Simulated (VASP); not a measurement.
# Al (Fm-3m) in VASP: a series of runs

Al is run at these levels: r2SCAN; tasks: relaxation of cell and atoms.

Program: VASP 6.6.1. These are calculated values, not measurements. Logs are shortened: lines on timing, memory, paths and dates and some standing lists are left out, and cuts for length are marked.

## 1. The cell of the first run

The structure is cubic, space group Fm-3m (No. 225). The conventional cell has a = 3.993 Å, b = 3.993 Å, c = 3.993 Å, α = 90.00°, β = 90.00°, γ = 90.00°. Al (site symmetry m-3m) has 12 Al at 2.82 Å within 3.7 Å.

## 2. Relaxation of cell and atoms, r2SCAN, target pressure 15 GPa, at which the enthalpy is minimised

POSCAR reads:

```
Al
1.0
    0.0000000000      1.9965147130      1.9965147130
    1.9965147130      0.0000000000      1.9965147130
    1.9965147130      1.9965147130      0.0000000000
Al
1
Direct
    0.0000000000      0.0000000000      0.0000000000
```

INCAR.step1 reads:

```
ALGO = Normal
EDIFF = 1E-4
ENCUT = 600
GGA = PE
ISMEAR = -1
LASPH = T
LCHARG = F
LREAL = F
LWAVE = T
NELM = 100
PREC = Accurate
SIGMA = 0.1
```

INCAR.step2 reads:

```
ALGO = Normal
EDIFF = 1E-7
EDIFFG = -0.002
ENCUT = 600
IBRION = 2
ISIF = 3
ISMEAR = -1
ISTART = 1
LASPH = T
LCHARG = F
LMIXTAU = T
LREAL = F
LWAVE = F
METAGGA = R2SCAN
NELM = 100
NSW = 100
PREC = Accurate
PSTRESS = 150.0
SIGMA = 0.1
```

KPOINTS reads:

```
k-points
0
Gamma
  24 24 24
```

Potentials or basis: VASP PAW PBE potentials, release 64 (Al).

The run is started by

```
cat potpaw_PBE.64/Al/POTCAR > POTCAR
cp INCAR.step1 INCAR
mpirun -np 1 vasp_std > vasp.out
cp INCAR.step2 INCAR
mpirun -np 1 vasp_std > vasp.out
```

OUTCAR:

```text
EDIFF = 1E-7
   EDIFFG = -0.002
   ENCUT = 600
   IBRION = 2
   ISIF = 3
   ISMEAR = -1
   ISTART = 1
   LASPH = T
   LREAL = F
   METAGGA = R2SCAN
   NELM = 100
   NSW = 100
   PREC = Accurate
   PSTRESS = 150.0

 ion  position               nearest neighbor table
   1  0.000  0.000  0.000-

  LATTYP: Found a face centered cubic cell.
 ALAT       =     3.9930294260

  Lattice vectors:

 A1 = (   0.0000000000,   1.9965147130,   1.9965147130)
 A2 = (   1.9965147130,   0.0000000000,   1.9965147130)
 A3 = (   1.9965147130,   1.9965147130,   0.0000000000)

Analysis of symmetry for initial positions (statically):
=====================================================================
 Subroutine PRICEL returns:
 Original cell was already a primitive cell.

 Routine SETGRP: Setting up the symmetry group for a
 face centered cubic supercell.

 Subroutine GETGRP returns: Found 48 space group operations
 (whereof 48 operations were pure point group operations)
 out of a pool of 48 trial point group operations.

The static configuration has the point symmetry O_h .

Analysis of symmetry for dynamics (positions and initial velocities):
=====================================================================
 Subroutine PRICEL returns:
 Original cell was already a primitive cell.

 Routine SETGRP: Setting up the symmetry group for a
 face centered cubic supercell.

 Subroutine GETGRP returns: Found 48 space group operations
 (whereof 48 operations were pure point group operations)
 out of a pool of 48 trial point group operations.

The dynamic configuration has the point symmetry O_h .

 Subroutine INISYM returns: Found 48 space group operations
 (whereof 48 operations are pure point group operations),
 and found     1 'primitive' translations

----------------------------------------------------------------------------------------

                                     Primitive cell

  volume of cell :      15.9165

  direct lattice vectors                    reciprocal lattice vectors
     0.000000000  1.996514713  1.996514713    -0.250436421  0.250436421  0.250436421
     1.996514713  0.000000000  1.996514713     0.250436421 -0.250436421  0.250436421
     1.996514713  1.996514713  0.000000000     0.250436421  0.250436421 -0.250436421

  length of vectors
     2.823498185  2.823498185  2.823498185     0.433768606  0.433768606  0.433768606

  position of ions in fractional coordinates (direct lattice)
     0.000000000  0.000000000  0.000000000

  ion indices of the primitive-cell ions
   primitive index   ion index
                 1           1

----------------------------------------------------------------------------------------

 KPOINTS: k-points

Automatic generation of k-mesh.
 Grid dimensions read from file:
 generate k-points for:   24   24   24

 Generating k-lattice:

  Cartesian coordinates                     Fractional coordinates (reciprocal lattice)
    -0.010434851  0.010434851  0.010434851     0.041666667  0.000000000  0.000000000
     0.010434851 -0.010434851  0.010434851     0.000000000  0.041666667  0.000000000
     0.010434851  0.010434851 -0.010434851     0.000000000  0.000000000  0.041666667

  Length of vectors
     0.018073692  0.018073692  0.018073692

  Shift w.r.t. Gamma in fractional coordinates (k-lattice)
     0.000000000  0.000000000  0.000000000

 Subroutine IBZKPT returns following result:
 ===========================================

 Found    413 irreducible k-points:

 Following reciprocal coordinates:
            Coordinates               Weight
  0.000000  0.000000  0.000000      1.000000
  0.041667  0.000000  0.000000      8.000000
  0.083333  0.000000  0.000000      8.000000
  0.125000  0.000000  0.000000      8.000000
  0.166667  0.000000  0.000000      8.000000
  0.208333  0.000000  0.000000      8.000000
[... 16 lines left out ...]
  0.416667  0.041667  0.000000     24.000000
  0.458333  0.041667  0.000000     24.000000
 [... further k-points ...]
   k-points           NKPTS =    413   k-points in BZ     NKDIM =    413   number of bands    NBANDS=      5
   number of dos      NEDOS =    301   number of ions     NIONS =      1
   total plane-waves  NPLWV =  13824
   dimension x,y,z NGX =    24 NGY =   24 NGZ =   24
   dimension x,y,z NGXF=    48 NGYF=   48 NGZF=   48
   ions per type =               1
   NGX,Y,Z   is equivalent  to a cutoff of  14.13, 14.13, 14.13 a.u.
   NGXF,Y,Z  is equivalent  to a cutoff of  28.26, 28.26, 28.26 a.u.
 SYSTEM =  unknown system
   PREC   = accura    normal or accurate (medium, high low for compatibility)
   ISTART =      1    job   : 0-new  1-cont  2-samecut
   ICHARG =      0    charge: 1-file 2-atom 10-const
   ISPIN  =      1    spin polarized calculation?
   LNONCOLLINEAR =      F non collinear calculations
   LSORBIT =      F    spin-orbit coupling
   LASPH  =      T    aspherical Exc in radial PAW
   ENCUT  =  600.0 eV  44.10 Ry    6.64 a.u.   5.64  5.64  5.64*2*pi/ulx,y,z
   NELM   =    100;   NELMIN=  2; NELMDL=  0     # of ELM steps
   EDIFF  = 0.1E-06   stopping-criterion for ELM
   LREAL  =      F    real-space projection
   EDIFFG = -.2E-02   stopping-criterion for IOM
   NSW    =    100    number of steps for IOM
   IBRION =      2    ionic relax: 0-MD 1-quasi-New 2-CG
   NFREE  =      1    steps in history (QN), initial steepest desc. (CG)
   ISIF   =      3    stress and relaxation
   ISYM   =      2    0-nonsym 1-usesym 2-fastsym
   POTIM  = 0.5000    time-step for ionic-motion
   TEBEG  =    0.0;   TEEND  =   0.0 temperature during run
   PSTRESS=  150.0 pullay stress
   NELECT =       3.0000    total number of electrons
   NUPDOWN=      -1.0000    fix difference up-down
   EMIN   =  10.00;   EMAX   =-10.00  energy-range for DOS
   EFERMI =   0.00;   METHOD = LEGACY
   ISMEAR =    -1;   SIGMA  =   0.10  broadening in eV -4-tet -1-fermi 0-gaus
   EFERMI_NEDOS =   21; number of points for ismear=-14 and -15
   IALGO  =     38    algorithm
   IMIX   =      4    mixing-type and parameters
     AMIX     =   0.40;   BMIX     =  1.00
     AMIX_MAG =   1.60;   BMIX_MAG =  1.00
  volume/ion in A,a.u.               =      15.92       107.41
  Fermi-wavevector in a.u.,A,eV,Ry     =   0.938641  1.773774 11.987365  0.881046
  Thomas-Fermi vector in A             =   2.065873
   LORBIT       =      0    0 simple, 1 ext, 2 COOP (PROOUT), +10 PAW based schemes
   METAGGA = R2SCAN    functional components
   LHFCALC =     F    Hartree Fock is set to
   AEXX    =    0.0000 exact exchange contribution
   IVDW    =     0    specifies the selected vdW correction
   LEPSILON=     F    determine dielectric tensor
   LRPA    =     F    only Hartree local field effects (RPA)
 conjugate gradient relaxation of ions
 non-spin polarized calculation
  energy-cutoff  :      600.00
  volume of cell :       15.92
 maximum number of plane-waves:       544
   NGX = 11   NGY = 11   NGZ = 11

--------------------------------------- Ionic step        1  -------------------------------------------

 number of electron       3.0000000 magnetization

 Free energy of the ion-electron system (eV)
  ---------------------------------------------------
  ext. energy  EPLUGINS =         0.00000000
  ---------------------------------------------------
  free energy    TOTEN  =        -6.74372924 eV

  energy without entropy =       -6.73148807  energy(sigma->0) =       -6.73760865

------------------------ aborting loop because EDIFF is reached ----------------------------------------

  FORCE on cell =-STRESS in cart. coord.  units (eV):
  Direction    XX          YY          ZZ          XY          YZ          ZX
  --------------------------------------------------------------------------------------
  -------------------------------------------------------------------------------------
  Total       -0.0324891     -0.0324891     -0.0324891      0.0000000      0.0000000      0.0000000
  in kB       -3.2703960     -3.2703960     -3.2703960      0.0000000      0.0000000      0.0000000
  external PRESSURE =    -153.2703960 kB  Pullay stress =     150.0000000 kB
[... 24 lines left out ...]
--------------------------------------- Ionic step        2  -------------------------------------------

 number of electron       3.0000000 magnetization

 E-fermi :  11.0258     XC(G=0): -11.9283

 val. band max:       11.0214694219   @ k =  -0.2500   0.2917   0.1250
 cond. band min:      11.1082076616   @ k =  -0.3750   0.4583   0.1667
 fundamental gap:      0.0867382397
 Fermi energy:        11.0257683383

 k-point     1 :       0.0000    0.0000    0.0000
  band No.  band energies     occupation
      1      -2.7786      2.00000
      2      26.0065      0.00000
      3      26.0065      0.00000
      4      26.0065      0.00000
      5      30.2810      0.00000
[... 177 lines left out ...]
 k-point    24 :       0.4583    0.0417    0.0000
  band No.  band energies     occupation
      1       3.7858      2.00000
      2       7.5533      2.00000
      3      23.8047      0.00000
      4      23.9188      0.00000
      5      26.4124      0.00000

 [... further k-points ...]

------------------------ aborting loop because EDIFF is reached ----------------------------------------

  FORCE on cell =-STRESS in cart. coord.  units (eV):
  Direction    XX          YY          ZZ          XY          YZ          ZX
  --------------------------------------------------------------------------------------
  -------------------------------------------------------------------------------------
  Total        2.6986868      2.6986868      2.6986868     -0.0000000     -0.0000000      0.0000000
  in kB      341.5208208    341.5208208    341.5208208     -0.0000000     -0.0000000      0.0000000
  external PRESSURE =     191.5208208 kB  Pullay stress =     150.0000000 kB
[... 135 lines left out ...]
--------------------------------------- Ionic step        6  -------------------------------------------

 number of electron       3.0000000 magnetization

 Free energy of the ion-electron system (eV)
  ---------------------------------------------------
  ext. energy  EPLUGINS =         0.00000000
  ---------------------------------------------------
  free energy    TOTEN  =        -6.66718449 eV

  energy without entropy =       -6.65720387  energy(sigma->0) =       -6.66219418

 E-fermi :   9.8135     XC(G=0): -11.5231

 val. band max:        9.8009129738   @ k =  -0.3750   0.4167   0.2083
 cond. band min:       9.8467530114   @ k =  -0.3750   0.4167   0.1667
 fundamental gap:      0.0458400376
 Fermi energy:         9.8134692003

 k-point     1 :       0.0000    0.0000    0.0000
  band No.  band energies     occupation
      1      -3.2244      2.00000
      2      24.0994      0.00000
      3      24.0994      0.00000
      4      24.0994      0.00000
      5      27.4044      0.00000
[... 177 lines left out ...]
 k-point    24 :       0.4583    0.0417    0.0000
  band No.  band energies     occupation
      1       2.9702      2.00000
      2       6.4654      2.00000
      3      21.8618      0.00000
      4      22.1367      0.00000
      5      23.8469      0.00000

 [... further k-points ...]

------------------------ aborting loop because EDIFF is reached ----------------------------------------

  FORCE on cell =-STRESS in cart. coord.  units (eV):
  Direction    XX          YY          ZZ          XY          YZ          ZX
  --------------------------------------------------------------------------------------
  -------------------------------------------------------------------------------------
  Total        1.3115843      1.3115843      1.3115843      0.0000000     -0.0000000     -0.0000000
  in kB      149.8141065    149.8141065    149.8141065      0.0000000     -0.0000000     -0.0000000
  external PRESSURE =      -0.1858935 kB  Pullay stress =     150.0000000 kB
[... 20 lines left out ...]
  energy  without entropy=       -6.6572038725  energy(sigma->0) =       -6.66219418

  enthalpy is  TOTEN    =        -5.3539727557 eV   P V=        1.3132117365

 reached required accuracy - stopping structural energy minimisation
```

Run time: 4.6 min. Hardware: 1 thread of AMD EPYC 9R45 (Zen 5), shared host; peak memory 0.14 GiB.

Results:

* Free energy: -6.6672 eV
* Relaxed volume: 14.03 Å³/atom
* Relaxed cell: a = 2.707 Å, b = 2.707 Å, c = 2.707 Å, α = 60.00°, β = 60.00°, γ = 60.00°
* Space group after relaxing (to 0.1 Å): Fm-3m (No. 225)
* Energy change on relaxing (the run minimises the enthalpy): +76.5 meV/atom
* Ionic steps: 6
* Pressure after relaxing: 15.0 GPa
* Band gap on the k mesh: zero (an odd number of electrons rules out a gap without spin polarisation)

The path:
```
step  energy change (eV)  largest force (eV/Å)  pressure (GPa)  volume (Å³)
   1              0.0000                0.0000           -0.33        15.92
   2              0.2800                0.0000           34.15        12.66
   3              0.0744                0.0000           14.73        14.05
   4              0.0777                0.0000           15.12        14.01
   5              0.0758                0.0000           14.91        14.03
   6              0.0765                0.0000           14.98        14.03
```

Final structure:
```xyz
1
Lattice="0.0000 1.9141 1.9141 1.9141 0.0000 1.9141 1.9141 1.9141 0.0000" Properties=species:S:1:pos:R:3 pbc="T T T"
Al    1.9141    1.9141    0.0000
```

Levels at points of the mesh, in eV from the Fermi level:
| k point | band 1 | band 2 | band 3 | band 4 | band 5 |
| --- | --- | --- | --- | --- | --- |
| (0.00, 0.00, 0.00) | -13.04 | 14.29 | 14.29 | 14.29 | 17.59 |
| (0.50, 0.00, 0.00) | -5.68 | -4.77 | 12.89 | 12.89 | 14.27 |
| (0.50, 0.50, 0.00) | -3.55 | -1.77 | 5.49 | 6.87 | 6.87 |

Caveat: the cell is relaxed towards a set pressure, so the run minimises the enthalpy, not the energy; the PAW data sets were made with another functional, which shifts forces and pressure a little.

## 3. Relaxation of cell and atoms, r2SCAN

This run uses another cell than the first one, of 16.60 Å³/atom.

POSCAR reads:

```
Al
1.0
    0.0000000000      2.0248050000      2.0248050000
    2.0248050000      0.0000000000      2.0248050000
    2.0248050000      2.0248050000      0.0000000000
Al
1
Direct
    0.0000000000      0.0000000000      0.0000000000
```

INCAR.step1 reads:

```
SYSTEM = Al
ALGO     = Normal         ! electronic algorithm
EDIFF    = 1E-4           ! SCF threshold, eV
ENCUT    = 600            ! plane-wave cutoff, eV
GGA      = PE             ! functional
ISMEAR   = -1             ! smearing method
LASPH    = .True.         ! aspherical terms in the spheres
LCHARG   = .False.        ! write CHGCAR
LREAL    = .False.        ! projectors in reciprocal space
LWAVE    = .True.         ! write WAVECAR
NELM     = 100            ! most SCF steps
PREC     = Accurate       ! precision mode
SIGMA    = 0.1            ! smearing width, eV
```

INCAR.step2 reads:

```
SYSTEM = Al
ALGO     = Normal         ! electronic algorithm
EDIFF    = 1E-7           ! SCF threshold, eV
EDIFFG   = -0.002         ! ionic threshold
ENCUT    = 600            ! plane-wave cutoff, eV
IBRION   = 2              ! ionic algorithm
ISIF     = 3              ! what is computed and relaxed
ISMEAR   = -1             ! smearing method
ISTART   = 1            
LASPH    = .True.         ! aspherical terms in the spheres
LCHARG   = .False.        ! write CHGCAR
LMIXTAU  = .True.       
LREAL    = .False.        ! projectors in reciprocal space
LWAVE    = .False.        ! write WAVECAR
METAGGA  = R2SCAN         ! meta-GGA
NELM     = 100            ! most SCF steps
NSW      = 100            ! ionic steps
PREC     = Accurate       ! precision mode
SIGMA    = 0.1            ! smearing width, eV
```

KPOINTS reads:

```
k-points
0
Gamma
  24 24 24
  0 0 0
```

Potentials or basis: VASP PAW PBE potentials, release 64 (Al).

The run is started by

```
cat potpaw_PBE.64/Al/POTCAR > POTCAR
cp INCAR.step1 INCAR
mpirun -np 1 vasp_std > vasp.out
cp INCAR.step2 INCAR
mpirun -np 1 vasp_std > vasp.out
```

Run time: 8.1 min. Hardware: 1 thread of AMD EPYC 9R45 (Zen 5), shared host; peak memory 0.14 GiB.

It converged, with:

* Free energy: -6.7438 eV
* Relaxed volume: 15.86 Å³/atom
* Relaxed cell: a = 2.820 Å, b = 2.820 Å, c = 2.820 Å, α = 60.00°, β = 60.00°, γ = 60.00°
* Space group after relaxing (to 0.1 Å): Fm-3m (No. 225)
* Energy gained by relaxing: 9.4 meV/atom
* Ionic steps: 17
* Pressure after relaxing: 0.0 GPa
* Band gap on the k mesh: zero (an odd number of electrons rules out a gap without spin polarisation)

The path:
```csv
step,energy change (eV),largest force (eV/Å),pressure (GPa),volume (Å³)
1,0.0000,0.0000,-3.83,16.60
2,-0.0087,0.0000,1.17,15.67
3,-0.0094,0.0000,0.04,15.85
4,-0.0094,0.0000,-0.05,15.87
5,-0.0094,0.0000,-0.05,15.87
6,-0.0094,0.0000,-0.05,15.87
7,-0.0094,0.0000,-0.05,15.87
8,-0.0094,0.0000,-0.05,15.87
9,-0.0094,0.0000,-0.05,15.87
10,-0.0094,0.0000,-0.05,15.87
11,-0.0094,0.0000,-0.05,15.87
12,-0.0094,0.0000,-0.05,15.87
13,-0.0094,0.0000,-0.04,15.87
14,-0.0094,0.0000,-0.04,15.87
15,-0.0094,0.0000,-0.04,15.87
16,-0.0094,0.0000,-0.02,15.86
17,-0.0094,0.0000,0.02,15.86
```

Final structure:
```
CELL_PARAMETERS angstrom
0.00000 1.99404 1.99404
1.99404 0.00000 1.99404
1.99404 1.99404 0.00000
ATOMIC_POSITIONS crystal
Al 0.00000 0.00000 0.00000
```

Levels at points of the mesh, in eV from the Fermi level:
| k point | band 1 | band 2 | band 3 | band 4 | band 5 |
| --- | --- | --- | --- | --- | --- |
| (0.00, 0.00, 0.00) | -12.14 | 13.53 | 13.53 | 13.53 | 15.76 |
| (0.50, 0.00, 0.00) | -5.18 | -4.61 | 12.25 | 12.25 | 12.75 |
| (0.50, 0.50, 0.00) | -3.28 | -1.69 | 5.45 | 6.18 | 6.18 |

Caveat: the PAW data sets were made with another functional, which shifts forces and pressure a little.

The gap in the log of VASP goes by the Fermi energy; the results here count the filled bands.